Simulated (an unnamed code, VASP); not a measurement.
**RbBr: VASP beside the unnamed code**

The input INCAR:

```
SYSTEM = RbBr
PREC = Accurate ; ENCUT = 520
EDIFF = 1E-7 ; ISMEAR = -1
SIGMA = 0.02 ; LREAL = .FALSE.
LASPH = .TRUE. ; NELM = 80
ALGO = Normal ; ISIF = 2
LWAVE = .FALSE. ; LCHARG = .FALSE.
GGA = PE ; NBANDS = 15
```

Contents of KPOINTS:

```
regular mesh
0
G
  6 6 6
  0 0 0
```

POSCAR

```
RbBr
1.0
    0.0000000000      3.5393868599      3.4428708604
    3.5393868599      0.0000000000      3.4428708604
    3.5393868599      3.5393868599      0.0000000000
Rb Br
1 1
Direct
    0.0000000000      0.0000000000      0.0000000000
    0.5000000000      0.5000000000      0.5000000000
```

Input for the unnamed code:

```yaml
crystal:
  lattice:
    - [0.0, 3.5393868599, 3.4428708604]
    - [3.5393868599, 0.0, 3.4428708604]
    - [3.5393868599, 3.5393868599, 0.0]
  atoms:
    - { symbol: Rb, position: [0.0, 0.0, 0.0] }
    - { symbol: Br, position: [0.5, 0.5, 0.5] }
kpoints:
  mp_grid: { grid: [6, 6, 6] }
  band_path:
    path:
      - [0.0, 0.0, 0.0]
      - [0.5, 0.0, 0.5]
      - [0.625, 0.25, 0.625]
      - [0.375, 0.375, 0.75]
      - [0.5, 0.5, 0.5]
      - [0.5, 0.25, 0.75]
    npoints: 1
hamiltonian:
  xc: pbe
scf:
  occupations: { method: fermi_dirac, width: 0.02 }
  n_extra_bands: 4
output:
  forces: true
  stress: true
  eigenvalues: true
```

Change from the starting cell: epitaxial_xy strain +2.3%.

Alike in both runs: task single point; functional PBE; k mesh 6 × 6 × 6; occupations fermi-dirac, width 0.02 eV; no spin polarisation.

|  | VASP | unnamed code |
| --- | --- | --- |
| version | VASP 6.6.1 | unnamed code |
| potentials or method | VASP PAW PBE potentials, release 64 (Rb_sv, Br) | plane waves, PAW |
| plane-wave cutoff (eV) | 520 | 420 |
| valence electrons in the cell | 16 | 16 |

|  | VASP | unnamed code | unnamed code less VASP |
| --- | --- | --- | --- |
| gap on the k mesh at the Fermi level (eV) | 4.18 | 4.18 | +0.002 |
| pressure (GPa) | 0.1 | 0.0 | -0.02 |
| traceless stress, the component that is largest in VASP (GPa) | 0.45 | 0.45 | -0.005 |

With one functional, cell and mesh, what is left measures potentials, basis and numerics.
